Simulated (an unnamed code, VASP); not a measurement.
## Two plane-wave programs on Ta4Ge3

```xyz
14
Lattice="-3.9234 3.9246 3.9245 3.9252 -3.9242 3.9257 3.9234 3.9242 -3.9241" Properties=species:S:1:pos:R:3 pbc="T T T"
Ta   -1.3368    1.3396    5.2662
Ta    3.3018   -0.6257    4.5462
Ta    5.2642    1.3396    2.5920
Ta    3.3001    0.6218   -0.6277
Ta    2.5855    2.5878    2.5907
Ta    5.2616   -1.3366    1.3434
Ta    0.6246   -0.6243    3.2977
Ta    0.6246    0.6231    0.6209
Ge    5.8849    0.9813    0.0038
Ge   -0.0008    5.8858    0.9817
Ge    0.9822   -0.0005    5.8849
Ge    2.9439    0.0029    1.9614
Ge    0.0013    1.9613    2.9440
Ge    1.9641    2.9428    0.0030
```

Change from the starting cell: cell x1, atoms moved at random (sigma 0.15 Å) and cell strained at random (1.5 %), then relaxed without symmetry.

Alike in both runs: functional PBE; k mesh 4 × 4 × 4; occupations gaussian, width 0.2 eV; no spin polarisation.

The unnamed code relaxed the structure, and its values are those at the end. VASP's run is a single point on that final structure, the one shown.

```csv
,VASP,unnamed code
version,VASP 6.6.1,unnamed code
potentials or method,"VASP PAW PBE potentials, release 64 (Ta_pv, Ge_d)","scalar-relativistic, plane waves, PAW"
plane-wave cutoff (eV),520,420
valence electrons in the cell,172,188
```

|  | VASP | unnamed code | unnamed code less VASP |
| --- | --- | --- | --- |
| gap on the k mesh at the Fermi level (eV) | none | none | - |
| pressure (GPa) | 0.2 | 0.0 | -0.17 |
| rms of the force components (eV/Å) | 0.003 | 0.001 | -0.0018 |

A gap of «none» marks a metal or a gap that the smearing closes. VASP's potentials hold 172 valence electrons a cell and the unnamed code's 188, so a difference there can come from the potentials and not from the codes.

Neither program's run includes spin-orbit coupling.

Run times:

- unnamed code: 9.6 min of wall time on 1 thread of an Intel Xeon at 2.7 GHz, started by `dft run input.yaml --threads 1 --pin off --max-ram 2560MiB --backend cpu --events-out ev --progress --plain --runs-dir out`.

Each run was timed once on a shared host, so it is rough. The unnamed code's time covers its whole relaxation, of 6 steps. The unnamed code was a development build.
